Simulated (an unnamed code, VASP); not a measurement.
# SbPt in VASP and in the unnamed code

The input INCAR:

```
ALGO = Normal
EDIFF = 1E-6
ENCUT = 500
GGA = PE
GGA_COMPAT = F
ISIF = 2
ISMEAR = 0
LASPH = T
LCHARG = T
LELF = T
LREAL = F
LVHAR = T
LWAVE = F
NBANDS = 14
NELM = 120
PREC = Accurate
SIGMA = 0.05
```

File KPOINTS:

```
k-points
0
Gamma
  12 12 12
```

POSCAR

```
SbPt
1.0
    0.0000000000      2.7930373458      2.7930373458
    2.7930373458      0.0000000000      2.7930373458
    2.7930373458      2.7930373458      0.0000000000
Pt Sb
1 1
Direct
    0.5000000000      0.5000000000      0.5000000000
    0.0000000000      0.0000000000      0.0000000000
```

Input for the unnamed code:

```yaml
crystal:
  lattice:
    - [0.0, 2.7930373458, 2.7930373458]
    - [2.7930373458, 0.0, 2.7930373458]
    - [2.7930373458, 2.7930373458, 0.0]
  atoms:
    - { symbol: Pt, position: [0.5, 0.5, 0.5] }
    - { symbol: Sb, position: [0.0, 0.0, 0.0] }
basis:
  ecutwfc: 420
  ecutrho_ratio: 4
kpoints:
  mp_grid: { grid: [12, 12, 12] }
hamiltonian:
  xc: pbe
scf:
  occupations: { method: gaussian, width: 0.05 }
output:
  forces: true
  stress: true
  eigenvalues: true
```

Alike in both runs: task single point; functional PBE; k mesh 12 × 12 × 12; occupations gaussian, width 0.05 eV; no spin polarisation.

|  | VASP | unnamed code |
| --- | --- | --- |
| version | VASP 6.6.1 | unnamed code |
| potentials or method | VASP PAW PBE potentials, release 64 (Pt, Sb) | scalar-relativistic, plane waves, PAW |
| plane-wave cutoff (eV) | 500 | 420 |
| valence electrons in the cell | 15 | 33 |

|  | VASP | unnamed code | unnamed code less VASP |
| --- | --- | --- | --- |
| gap on the k mesh at the Fermi level (eV) | none | none | - |
| pressure (GPa) | -2.6 | -2.2 | +0.33 |

A gap of «none» marks a metal or a gap that the smearing closes. With one functional, cell and mesh, what is left measures potentials, basis and numerics. VASP's potentials hold 15 valence electrons a cell and the unnamed code's 33, so a difference there can come from the potentials and not from the codes.

Spin-orbit coupling is off throughout.

Cost of the runs:

|  | VASP | unnamed code |
| --- | --- | --- |
| wall time | not given | 1.5 s |
| run on | 1 core | 2 threads |
| processor | Intel Xeon 8259CL | Arm Neoverse V2 |
| launch command | `mpirun -np 1 vasp_std > vasp.out` | `dft run input.yaml --threads 2 --pin off --max-ram 2662MiB --backend cpu --events-out ev --progress --plain --runs-dir out` |

Each time is that of a single run on a host shared with other jobs, which can slow it. A time includes anything else that the run computed. The unnamed code was a development build.
